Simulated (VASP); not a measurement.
A run of VASP 6.6.1 is set up as follows.

Contents of INCAR:

```
SYSTEM = NaF
PREC = Accurate
ENCUT = 600
EDIFF = 1E-6
ISMEAR = -1
SIGMA = 0.05
LREAL = Auto
LASPH = .True.
NELM = 120
ALGO = Normal
ISIF = 2
LWAVE = .False.
LCHARG = .True.
GGA = PE
LELF = .True.
LVHAR = .True.
NBANDS = 262
ISYM = 0
GGA_COMPAT = .False.
```

Contents of KPOINTS:

```
Automatic mesh
0
Gamma
  1 1 1
  0.25 0.25 0.25
```

POSCAR

```
NaF
1.0
    9.3248200000      0.0000000000      0.0000000000
    0.0000000000      9.3248200000      0.0000000000
    0.0000000000      0.0000000000      9.3248200000
F Na
32 32
Direct
    0.2429820000      0.0103160000      0.0131020000
    0.2604970000      0.0052750000      0.4976770000
    0.2357230000      0.5005320000      0.9999620000
    0.2458270000      0.5129150000      0.5043620000
    0.7310850000      0.0222360000      0.9888140000
    0.7566920000      0.0037480000      0.5173910000
    0.7583630000      0.4875590000      0.9814210000
    0.7498050000      0.4932980000      0.4800970000
    0.0205450000      0.2538800000      0.9842470000
    0.0147240000      0.2305590000      0.4916830000
    0.9774260000      0.7388690000      0.9931730000
    0.9917770000      0.7519040000      0.5025810000
    0.5024870000      0.2593340000      0.9862240000
    0.5065510000      0.2560230000      0.5011070000
    0.5250870000      0.7419750000      0.9860520000
    0.5026190000      0.7775120000      0.4970810000
    0.9981820000      0.0086090000      0.2604780000
    0.9921410000      0.0020920000      0.7388580000
    0.0019100000      0.4867660000      0.2408200000
    0.9909610000      0.4984460000      0.7462840000
    0.4963990000      0.9998200000      0.2558550000
    0.5233190000      0.0053290000      0.7666720000
    0.4925010000      0.4975980000      0.2487380000
    0.4811710000      0.4865050000      0.7764890000
    0.2531630000      0.2612620000      0.2474800000
    0.2387500000      0.2522300000      0.7355550000
    0.2502570000      0.7570320000      0.2548200000
    0.2600210000      0.7484920000      0.7436940000
    0.7553690000      0.2729710000      0.2486010000
    0.7347030000      0.2551050000      0.7420030000
    0.7448620000      0.7536610000      0.2684800000
    0.7428290000      0.7379810000      0.7500630000
    0.0138240000      0.0147030000      0.0182740000
    0.0040570000      0.0013850000      0.4905930000
    0.9869780000      0.4922490000      0.0217750000
    0.0024410000      0.4906850000      0.5020380000
    0.5102040000      0.0243050000      0.9809290000
    0.5095210000      0.0009250000      0.4985580000
    0.5044730000      0.4940580000      0.0112370000
    0.5040510000      0.5053940000      0.5122570000
    0.2338640000      0.2519080000      0.0173750000
    0.2475610000      0.2481900000      0.5181030000
    0.2402540000      0.7650440000      0.0024460000
    0.2603990000      0.7645230000      0.4949840000
    0.7622890000      0.2564750000      0.0017460000
    0.7593810000      0.2544210000      0.4934670000
    0.7635140000      0.7414100000      0.0028120000
    0.7457850000      0.7344650000      0.5032530000
    0.2495050000      0.0000540000      0.2603000000
    0.2513950000      0.9885140000      0.7554990000
    0.2490880000      0.5048330000      0.2540760000
    0.2576160000      0.4915170000      0.7337590000
    0.7378860000      0.9953740000      0.2576770000
    0.7652400000      0.0071060000      0.7426000000
    0.7490670000      0.5101960000      0.2345900000
    0.7624570000      0.5143400000      0.7542030000
    0.0003860000      0.2467180000      0.2406770000
    0.0039390000      0.2484450000      0.7597840000
    0.9932120000      0.7527510000      0.2555220000
    0.0022510000      0.7562070000      0.7510510000
    0.4801620000      0.2453810000      0.2455640000
    0.5020640000      0.2356820000      0.7481690000
    0.4949450000      0.7538340000      0.2656550000
    0.4916330000      0.7459770000      0.7626610000
```

Potentials or basis: VASP PAW PBE potentials, release 64 (F, Na_pv).

Command:

```sh
$ cat potpaw_PBE.64/F/POTCAR potpaw_PBE.64/Na_pv/POTCAR > POTCAR
$ mpirun -np 1 vasp_std > vasp.out
```

(1) Estimate the band gap on the k mesh.

(2) Estimate the largest force.

(3) What does it give for the pressure?

Results:

(1) 6.02 eV.

(2) 1.695 eV/Å.

(3) 2.9 GPa.

Caveat: a shifted mesh leaves out Γ, where band edges can lie; forces of over 1 eV/Å act on the atoms, so gaps and moduli don't describe the material at rest.

Cost: the PBE single point behind this (64 atoms in its input) needed 78 min of wall time on one MPI rank of Intel Xeon 8259CL. The host was shared with other jobs, which can slow a run.
